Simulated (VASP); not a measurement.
Here is a VASP 6.6.1 calculation.

File INCAR:

```
PREC = Accurate
ENCUT = 400
EDIFF = 1E-6
ISMEAR = 0
SIGMA = 0.01
LREAL = False
LASPH = True
NELM = 120
ALGO = Normal
ISIF = 2
LWAVE = False
LCHARG = True
GGA = PS
LELF = True
LVHAR = True
NBANDS = 18
GGA_COMPAT = False
NELMDL = -8
```

Contents of KPOINTS:

```
regular mesh
0
Gamma
  1 1 1
```

File POSCAR:

```
P
1.0
   12.0000000000      0.0000000000      0.0000000000
    0.0000000000     12.5000000000      0.0000000000
    0.0000000000      0.0000000000     13.0000000000
P
4
Direct
    0.5647290013      0.5621403193      0.5597504172
    0.5647290013      0.4378596807      0.4402495828
    0.4352709987      0.5621403193      0.4402495828
    0.4352709987      0.4378596807      0.5597504172
```

Potentials or basis: VASP PAW PBE potentials, release 64 (P).

The run is started by

```bash
$ cat potpaw_PBE.64/P/POTCAR > POTCAR
$ mpirun -np 1 vasp_gam > vasp.out
```

Task: Estimate the largest force.

Result: 0.086 eV/Å.

Task: Estimate the gap between the frontier levels.

Result: 4.97 eV.

Forces on the atoms (eV/Å):
```
P   -0.050 -0.050 -0.050
P   -0.050  0.050  0.050
P    0.050 -0.050  0.050
P    0.050  0.050 -0.050
```

Caveat: the PAW data sets were made with another functional, which shifts forces and pressure a little.

Cost: the PBEsol single point behind this (4 atoms in its input) took 2.3 min (wall time) on one MPI rank of Intel Xeon Platinum 8488C (Sapphire Rapids). The host was shared, so the time is rough.
